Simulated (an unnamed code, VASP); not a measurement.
One calculation of Ni, two programs

The input INCAR:

```
SYSTEM = Ni
ALGO     = Normal         ! electronic algorithm
EDIFF    = 1E-6           ! SCF threshold, eV
ENCUT    = 600            ! plane-wave cutoff, eV
GGA      = CA             ! functional
GGA_COMPAT= .FALSE.      
ISIF     = 2              ! what is computed and relaxed
ISMEAR   = -1             ! smearing method
LASPH    = .TRUE.         ! aspherical terms in the spheres
LCHARG   = .TRUE.         ! write CHGCAR
LELF     = .TRUE.         ! ELF
LREAL    = .FALSE.        ! projectors in reciprocal space
LVHAR    = .TRUE.       
LWAVE    = .FALSE.        ! write WAVECAR
NBANDS   = 11             ! bands
NELM     = 120            ! most SCF steps
PREC     = Accurate       ! precision mode
SIGMA    = 0.1            ! smearing width, eV
```

File KPOINTS:

```
k-points
0
G
  16 16 16
  0 0 0
```

Contents of POSCAR:

```
Ni
1.0
    2.2588386216      0.0000000000      0.0000000000
    0.0000000000      2.2588386216      0.0000000000
    0.0000000000      0.0000000000      2.2588386216
Ni
1
Direct
    0.0000000000      0.0000000000      0.0000000000
```

Input for the unnamed code:

```yaml
crystal:
  lattice:
    - [2.2588386216, 0.0, 0.0]
    - [0.0, 2.2588386216, 0.0]
    - [0.0, 0.0, 2.2588386216]
  atoms:
    - { symbol: Ni, position: [0.0, 0.0, 0.0] }
hamiltonian:
  xc: lda
  pseudopotentials:
    kind: paw
    paw:
      Ni: "pseudopotentials/Ni.paw"
basis:
  ecutwfc: 420
  fft_grid_basis: typed
kpoints:
  mp_grid: { grid: [16, 16, 16], shift: [0, 0, 0] }
magnetization:
  spin_polarized: false
scf:
  occupations: { method: fermi_dirac, width: 0.1 }
  lower_state_search: "off"
output:
  stress: true
  write_density: true
  write_potential: true
  elf: true
  volumetric_format: npy
```

Alike in both runs: task single point; functional LDA; k mesh 16 × 16 × 16; occupations fermi-dirac, width 0.1 eV; no spin polarisation.

```csv
,VASP,unnamed code
version,VASP 6.6.1,unnamed code
potentials or method,"VASP PAW LDA potentials, release 64 (Ni), cutoff 600 eV","plane waves (420 eV) with PAW, scalar-relativistic"
valence electrons in the cell,10,18
```

```csv
,VASP,unnamed code,unnamed code less VASP
pressure (GPa),-0.2,-0.1,+0.19
```

LDA's correlation is that of Perdew and Zunger in VASP and of Perdew and Wang (1992) in the unnamed code. VASP's potentials hold 10 valence electrons a cell and the unnamed code's 18, so a difference there can come from the potentials and not from the codes.

How long it took:

- unnamed code: 1.4 s of wall time on 2 threads of an Arm Neoverse V1, started by `dft run input.yaml --threads 2 --pin off --max-ram 5120MiB --backend cpu --events-out ev --progress --plain --runs-dir out`.

Each run was timed once on a shared host, so it is rough. A time includes anything else that the run computed. The unnamed code was a development build.
